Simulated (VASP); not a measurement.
Input of a VASP 6.6.1 run:

INCAR

```
PREC = Accurate
ENCUT = 520
EDIFF = 1E-7
ISMEAR = 0
SIGMA = 0.05
LREAL = F
LASPH = T
NELM = 100
ALGO = Normal
ISIF = 2
LWAVE = F
LCHARG = F
GGA = CA
NBANDS = 35
```

The input KPOINTS:

```
Automatic mesh
0
Gamma
  12 12 4
```

File POSCAR:

```
WS2
1.0
    3.0699997110      0.0000000000      0.0000000000
   -1.5349998555      2.6586977394      0.0000000000
    0.0000000000      0.0000000000     11.9320752480
W S
2 4
Direct
    0.3333333333      0.6666666667      0.2500000000
    0.6666666667      0.3333333333      0.7500000000
    0.3333333333      0.6666666667      0.6145775701
    0.6666666667      0.3333333333      0.1145775701
    0.3333333333      0.6666666667      0.8854224299
    0.6666666667      0.3333333333      0.3854224299
```

Potentials or basis: VASP PAW LDA potentials, release 64 (W_sv, S).

Launch:

```console
$ cat potpaw_LDA.64/W_sv/POTCAR potpaw_LDA.64/S/POTCAR > POTCAR
$ mpirun -np 1 vasp_std > vasp.out
```

(1) Predict the largest force.

(2) What does it give for the pressure?

Answers

(1) 0.695 eV/Å.

(2) 1.4 GPa.

Caveat: the cell differs from its parent crystal (atoms shifted along a free coordinate); the stress differs along the axes, from -5 to 4 GPa.

Timing: the LDA single point behind this (6 atoms in its input) took 4.1 min on one MPI rank of Intel Xeon Platinum 8375C (Ice Lake). The host was shared with other jobs.
